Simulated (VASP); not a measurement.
# AlN (P6_3mc) in VASP: notebook

AlN is run at these levels: HSE06, PBE-based screened hybrid with 50 % exact exchange, PBE-based screened hybrid with 10 % exact exchange; tasks: single point.

Everything below comes from runs of VASP 6.6.1. Logs are shortened: lines on timing, memory, paths and dates and some standing lists are left out, and cuts for length are marked.

## (1) The cell of the first run

Symmetry: P6_3mc, No. 186, hexagonal system. The conventional cell has a = 3.107 Å, b = 3.107 Å, c = 4.979 Å, α = 90.00°, β = 90.00°, γ = 120.00°. Within 2.5 Å of Al (site symmetry 3m) lie 4 N at 1.89 to 1.90 Å. N (site symmetry 3m) has 4 Al at 1.89 to 1.90 Å within 2.5 Å.

## (2) Single point, HSE06

Input file POSCAR:

```
AlN
1.0
    3.1066945025      0.0000000000      0.0000000000
   -1.5533472512      2.6904763609      0.0000000000
    0.0000000000      0.0000000000      4.9785885509
Al N
2 2
Direct
    0.3333333333      0.6666666667     -0.0007956041
    0.6666666667      0.3333333333      0.4992043959
    0.3333333333      0.6666666667      0.3807956041
    0.6666666667      0.3333333333      0.8807956041
```

Input file INCAR.step1:

```
PREC     = Accurate       # precision mode
ENCUT    = 520            # plane-wave cutoff, eV
EDIFF    = 1E-5           # SCF threshold, eV
ISMEAR   = 0              # smearing method
SIGMA    = 0.01           # smearing width, eV
LREAL    = False          # projectors in reciprocal space
LASPH    = True           # aspherical terms in the spheres
NELM     = 60             # most SCF steps
ALGO     = Normal         # electronic algorithm
ISIF     = 2              # what is computed and relaxed
LWAVE    = True           # write WAVECAR
LCHARG   = False          # write CHGCAR
NBANDS   = 16             # bands
GGA      = PE             # functional
```

Input file INCAR.step2:

```
PREC     = Accurate       # precision mode
ENCUT    = 520            # plane-wave cutoff, eV
EDIFF    = 1E-7           # SCF threshold, eV
ISMEAR   = 0              # smearing method
SIGMA    = 0.01           # smearing width, eV
LREAL    = False          # projectors in reciprocal space
LASPH    = True           # aspherical terms in the spheres
NELM     = 60             # most SCF steps
ALGO     = Normal         # electronic algorithm
ISIF     = 2              # what is computed and relaxed
LWAVE    = False          # write WAVECAR
LCHARG   = False          # write CHGCAR
GGA      = PE             # functional
LHFCALC  = True           # exact exchange
HFSCREEN = 0.2079         # screening, 1/A
PRECFOCK = Normal       
NBANDS   = 16             # bands
ISTART   = 1
```

Input file KPOINTS:

```
Automatic mesh
0
Gamma
  6 6 2
```

Potentials or basis: VASP PAW PBE potentials, release 64 (Al, N).

Started as:

```sh
$ cat potpaw_PBE.64/Al/POTCAR potpaw_PBE.64/N/POTCAR > POTCAR
$ cp INCAR.step1 INCAR
$ mpirun -np 1 vasp_std > vasp.out
$ cp INCAR.step2 INCAR
$ mpirun -np 1 vasp_std > vasp.out
```

OUTCAR:

```text
PREC = Accurate
   ENCUT = 520
   EDIFF = 1E-7
   ISMEAR = 0
   LREAL = False
   LASPH = True
   NELM = 60
   ISIF = 2
   GGA = PE
   LHFCALC = True
   HFSCREEN = 0.2079
   PRECFOCK = Normal
   ISTART = 1

 ion  position               nearest neighbor table
   1  0.333  0.667  0.999-   4 1.89   4 1.89   4 1.89   3 1.90   2 3.07   2 3.07   2 3.07   2 3.07
                             2 3.07   2 3.07
   2  0.667  0.333  0.499-   3 1.89   3 1.89   3 1.89   4 1.90   1 3.07   1 3.07   1 3.07   1 3.07
                             1 3.07   1 3.07
   3  0.333  0.667  0.381-   2 1.89   2 1.89   2 1.89   1 1.90
   4  0.667  0.333  0.881-   1 1.89   1 1.89   1 1.89   2 1.90

  LATTYP: Found a hexagonal cell.
 ALAT       =     3.1066945025
 C/A-ratio  =     1.6025356040

  Lattice vectors:

 A1 = (   3.1066945025,   0.0000000000,   0.0000000000)
 A2 = (  -1.5533472512,   2.6904763609,   0.0000000000)
 A3 = (   0.0000000000,   0.0000000000,   4.9785885509)

Analysis of symmetry for initial positions (statically):
=====================================================================
 Subroutine PRICEL returns:
 Original cell was already a primitive cell.

 Routine SETGRP: Setting up the symmetry group for a
 hexagonal supercell.

 Subroutine GETGRP returns: Found 12 space group operations
 (whereof  6 operations were pure point group operations)
 out of a pool of 24 trial point group operations.

The static configuration has the point symmetry C_3v.
 The point group associated with its full space group is C_6v.

Analysis of symmetry for dynamics (positions and initial velocities):
=====================================================================
 Subroutine PRICEL returns:
 Original cell was already a primitive cell.

 Routine SETGRP: Setting up the symmetry group for a
 hexagonal supercell.

 Subroutine GETGRP returns: Found 12 space group operations
 (whereof  6 operations were pure point group operations)
 out of a pool of 24 trial point group operations.

The dynamic configuration has the point symmetry C_3v.
 The point group associated with its full space group is C_6v.

 Subroutine INISYM returns: Found 12 space group operations
 (whereof  6 operations are pure point group operations),
 and found     1 'primitive' translations

----------------------------------------------------------------------------------------

[... 94 lines left out ...]
   TEBEG  =    0.0;   TEEND  =   0.0 temperature during run
   PSTRESS=    0.0 pullay stress
   NELECT =      16.0000    total number of electrons
   NUPDOWN=      -1.0000    fix difference up-down
   EMIN   =  10.00;   EMAX   =-10.00  energy-range for DOS
   EFERMI =   0.00;   METHOD = LEGACY
   ISMEAR =     0;   SIGMA  =   0.01  broadening in eV -4-tet -1-fermi 0-gaus
   EFERMI_NEDOS =   21; number of points for ismear=-14 and -15
   IALGO  =     38    algorithm
   IMIX   =      1    mixing-type and parameters
     AMIX     =   0.40;   BMIX     =  1.00
     AMIX_MAG =   1.60;   BMIX_MAG =  1.00
  volume/ion in A,a.u.               =      10.40        70.21
  Fermi-wavevector in a.u.,A,eV,Ry     =   1.190429  2.249585 19.281105  1.417121
  Thomas-Fermi vector in A             =   2.326514
   LORBIT       =      0    0 simple, 1 ext, 2 COOP (PROOUT), +10 PAW based schemes
   GGA     = PE    functional components
   LHFCALC =     T    Hartree Fock is set to
   PRECFOCK=normal    Normal, Fast or Accurate (Low or Medium for compatibility)
   ENCUT4O =  -1.0   cutoff for four orbital integrals eV
   NKREDX  =     1    reduce k-point grid by
   NKREDY  =     1    reduce k-point grid by
   NKREDZ  =     1    reduce k-point grid by
   AEXX    =    0.2500 exact exchange contribution
   HFSCREEN=    0.2079 screening length (either q_TF or 0.3 A-1)
   HFSCREENC=   0.2079 screening length for correlation (either q_TF or 0.3 A-1)
   ENCUTFOCK=  -1.0 apply spherical cutoff to Coloumb kernel
   IVDW    =     0    specifies the selected vdW correction
   LEPSILON=     F    determine dielectric tensor
   LRPA    =     F    only Hartree local field effects (RPA)
 non-spin polarized calculation
 Gauss-broadening in eV      SIGMA  =   0.01
  energy-cutoff  :      520.00
  volume of cell :       41.61
 maximum number of plane-waves:      1152
 NGX is ok and might be reduce to    24

 number of electron      15.9999996 magnetization

 Free energy of the ion-electron system (eV)
  ---------------------------------------------------
  ext. energy  EPLUGINS =         0.00000000
  ---------------------------------------------------
  free energy    TOTEN  =       -34.89944203 eV

  energy without entropy =      -34.89944203  energy(sigma->0) =      -34.89944203

 E-fermi :   5.3500     XC(G=0):  -9.0083

 val. band max:        5.2696525721   @ k =   0.0000   0.0000   0.0000
 cond. band min:      10.8732915883   @ k =   0.0000   0.0000   0.0000
 fundamental gap:      5.6036390162
 Fermi energy:         5.3499578340

 k-point     1 :       0.0000    0.0000    0.0000
  band No.  band energies     occupation
      1     -11.4466      2.00000
      2      -9.1503      2.00000
      3      -1.2470      2.00000
      4       4.3234      2.00000
      5       4.3234      2.00000
      6       5.0466      2.00000
[... 243 lines left out ...]
      3       0.0144      2.00000
      4       0.0144      2.00000
      5       1.0918      2.00000
      6       1.0918      2.00000
[... 8 lines left out ...]
     15      20.8207      0.00000
     16      20.8207      0.00000

------------------------ aborting loop because EDIFF is reached ----------------------------------------

  FORCE on cell =-STRESS in cart. coord.  units (eV):
  Direction    XX          YY          ZZ          XY          YZ          ZX
  --------------------------------------------------------------------------------------
  -------------------------------------------------------------------------------------
  Total       -0.2022819     -0.2022819     -0.2587376     -0.0000000     -0.0000000      0.0000000
  in kB       -7.7881384     -7.7881384     -9.9617624     -0.0000000     -0.0000000      0.0000000
  external PRESSURE =      -8.5126798 kB  Pullay stress =       0.0000000 kB

 VOLUME and BASIS-vectors are now :
 -----------------------------------------------------------------------------
  energy-cutoff  :      520.00
  volume of cell :       41.61
      direct lattice vectors                 reciprocal lattice vectors
     3.106694502  0.000000000  0.000000000     0.321885528  0.185840696  0.000000000
    -1.553347251  2.690476361  0.000000000     0.000000000  0.371681392  0.000000000
     0.000000000  0.000000000  4.978588551     0.000000000  0.000000000  0.200860141

 POSITION                                       TOTAL-FORCE (eV/Angst)
 -----------------------------------------------------------------------------------
     -0.00000      1.79365      4.97463        -0.000000     -0.000000     -0.008923
      1.55335      0.89683      2.48533         0.000000     -0.000000     -0.008923
     -0.00000      1.79365      1.89582         0.000000     -0.000000      0.008923
      1.55335      0.89683      4.38512        -0.000000      0.000000      0.008923
 -----------------------------------------------------------------------------------
    total drift:                                0.000000     -0.000000     -0.000759

  FREE ENERGIE OF THE ION-ELECTRON SYSTEM (eV)
  ---------------------------------------------------
  free  energy   TOTEN  =       -34.8994420322 eV

  energy  without entropy=      -34.8994420322  energy(sigma->0) =      -34.89944203
```

OUTCAR.step1:

```text
PREC = Accurate
   ENCUT = 520
   EDIFF = 1E-5
   ISMEAR = 0
   LREAL = False
[... 487 lines left out ...]
     -0.00000      1.79365      4.97463         0.000000      0.000000     -0.010893
      1.55335      0.89683      2.48533        -0.000000      0.000000     -0.010893
     -0.00000      1.79365      1.89582         0.000000      0.000000      0.010893
      1.55335      0.89683      4.38512        -0.000000     -0.000000      0.010893
 -----------------------------------------------------------------------------------
    total drift:                               -0.000000      0.000000     -0.000578

  FREE ENERGIE OF THE ION-ELECTRON SYSTEM (eV)
  ---------------------------------------------------
  free  energy   TOTEN  =       -29.7664427211 eV

  energy  without entropy=      -29.7664427211  energy(sigma->0) =      -29.76644272
```

OSZICAR.step1:

```text
N       E                     dE             d eps       ncg     rms          rms(c)
DAV:   1     0.405146757529E+02    0.40515E+02   -0.71707E+03   448   0.890E+02
DAV:   2    -0.312160850797E+02   -0.71731E+02   -0.65718E+02   600   0.187E+02
DAV:   3    -0.345095925767E+02   -0.32935E+01   -0.32848E+01   592   0.418E+01
DAV:   4    -0.345299541890E+02   -0.20362E-01   -0.20360E-01   520   0.360E+00
DAV:   5    -0.345302196070E+02   -0.26542E-03   -0.26542E-03   568   0.421E-01    0.122E+01
DAV:   6    -0.297540585764E+02    0.47762E+01   -0.10663E+01   528   0.237E+01    0.418E+00
DAV:   7    -0.297782099838E+02   -0.24151E-01   -0.69200E-01   480   0.585E+00    0.296E+00
DAV:   8    -0.297706575961E+02    0.75524E-02   -0.58921E-02   480   0.223E+00    0.565E-01
DAV:   9    -0.297658792164E+02    0.47784E-02   -0.11867E-02   592   0.802E-01    0.245E-01
DAV:  10    -0.297665315776E+02   -0.65236E-03   -0.24723E-03   472   0.301E-01    0.133E-01
DAV:  11    -0.297664393908E+02    0.92187E-04   -0.20095E-04   504   0.108E-01    0.328E-02
DAV:  12    -0.297664427211E+02   -0.33303E-05   -0.12665E-05   416   0.283E-02
   1 F= -.29766443E+02 E0= -.29766443E+02  d E =-.140894E-11
```

Run time: 8.6 min. Hardware: 1 thread of Intel Xeon Platinum 8488C (Sapphire Rapids), shared host; peak memory 0.25 GiB.

What came out:

| Property | Result |
| --- | --- |
| Free energy | -34.8994 eV |
| Pressure | -0.9 GPa |
| Largest force | 0.009 eV/Å |
| Band gap on the k mesh | 5.60 eV |

Forces on the atoms (eV/Å):
```
Al   0.000  0.000 -0.009
Al   0.000  0.000 -0.009
N    0.000  0.000  0.009
N    0.000  0.000  0.009
```

Stress tensor (GPa, compression positive):
```
-0.78  0.00  0.00
 0.00 -0.78  0.00
 0.00  0.00 -1.00
```

Caveat: the k points lie up to 0.63 Å⁻¹ apart; the PAW data sets were made with another functional, which shifts forces and pressure a little.

(Part 1 of 2 ends here.)
